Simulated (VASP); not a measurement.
Yb2Cu3Si2, 7 atoms in the cell. Symmetry: C2/m, No. 12, monoclinic system. The conventional cell has a = 9.943 Å, b = 3.944 Å, c = 6.449 Å, α = 90.00°, β = 101.11°, γ = 90.00°. Within 3.5 Å of Cu (site symmetry 2/m) lie 2 Si at 2.66 Å and 4 Yb at 2.94 Å and 6 Cu at 3.00 Å. Cu (site symmetry m) has 3 Si at 2.54 to 3.47 Å and 5 Cu at 2.71 to 3.00 Å and 5 Yb at 3.11 to 3.44 Å within 3.5 Å. Within 3.1 Å of Si (site symmetry m) lie 1 Si at 2.33 Å and 3 Cu at 2.54 to 2.66 Å and 5 Yb at 2.82 to 2.94 Å. Within 3.7 Å of Yb (site symmetry m) lie 5 Si at 2.82 to 2.94 Å and 7 Cu at 2.94 to 3.44 Å and 3 Yb at 3.61 to 3.68 Å. 

- Program: VASP 6.6.1
- Task: single point
- Functional: r2SCAN
- Potentials or basis: VASP PAW PBE potentials, release 64 (Cu, Si, Yb)
- Cutoff: 800 eV
- k mesh: 5 × 5 × 3
- Occupations: methfessel-paxton, width 0.041 eV
- Spin: no spin polarisation
- Dipole correction: no
- Second try: not_converged
- Further INCAR settings: ALGO = All; EDIFF = 1e-06; NBANDS = 54

Potentials or basis: VASP PAW PBE potentials, release 64 (Cu, Si, Yb).

Run with:

```sh
$ cat potpaw_PBE.64/Cu/POTCAR potpaw_PBE.64/Si/POTCAR potpaw_PBE.64/Yb/POTCAR > POTCAR
$ cp INCAR.step1 INCAR
$ mpirun -np 4 vasp_std > vasp.out
$ cp INCAR.step2 INCAR
$ mpirun -np 4 vasp_std > vasp.out
```

Hardware: 4 MPI ranks on AMD EPYC 7R43 64-Core Processor (Zen 3) (shared host).

How long does it take, and how much memory?

Wall time 39 min on 4 MPI ranks on AMD EPYC 7R43 64-Core Processor (Zen 3), with other jobs on the host, peak memory 0.77 GiB a rank. Counts: k points 24.
